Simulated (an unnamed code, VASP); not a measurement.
# PtSe2: VASP beside the unnamed code

```xyz
3
Lattice="3.6327 0.0000 0.0000 -1.8164 3.1460 0.0000 0.0000 0.0000 31.1216" Properties=species:S:1:pos:R:3 pbc="T T T"
Se    1.8164    1.0487   14.2361
Se    0.0000    2.0974   16.8855
Pt    0.0000    0.0000   15.5608
```

Change from the starting cell: biaxial strain -0.020, atoms relaxed.

Alike in both runs: task relaxation of the atoms; functional PBE; dispersion D3(BJ); k mesh 12 × 12 × 1; occupations gaussian, width 0.02 eV; no spin polarisation.

|  | VASP | unnamed code |
| --- | --- | --- |
| version | VASP 6.6.1 | unnamed code |
| potentials or method | VASP PAW PBE potentials, release 64 (Se, Pt) | scalar-relativistic, plane waves, PAW |
| plane-wave cutoff (eV) | 520 | 420 |
| valence electrons in the cell | 22 | 50 |

|  | VASP | unnamed code | unnamed code less VASP |
| --- | --- | --- | --- |
| gap on the k mesh at the Fermi level, each at its own relaxed structure (eV) | 1.26 | 1.28 | +0.013 |

VASP's potentials hold 22 valence electrons a cell and the unnamed code's 50, so a difference there can come from the potentials and not from the codes. The unnamed code's warnings: stress scf threshold loose.

Neither program's run includes spin-orbit coupling.

Time and hardware:

- unnamed code: 23 s of wall time on 2 threads of an Arm Neoverse V2, started by `dft run input.yaml --threads 2 --pin off --max-ram 5120MiB --backend cpu --events-out ev --progress --plain --runs-dir out`.

Each run was timed once on a shared host, so it is rough. The unnamed code's time covers its whole relaxation, of 4 steps. The unnamed code was a development build. These times show the scale of the cost.
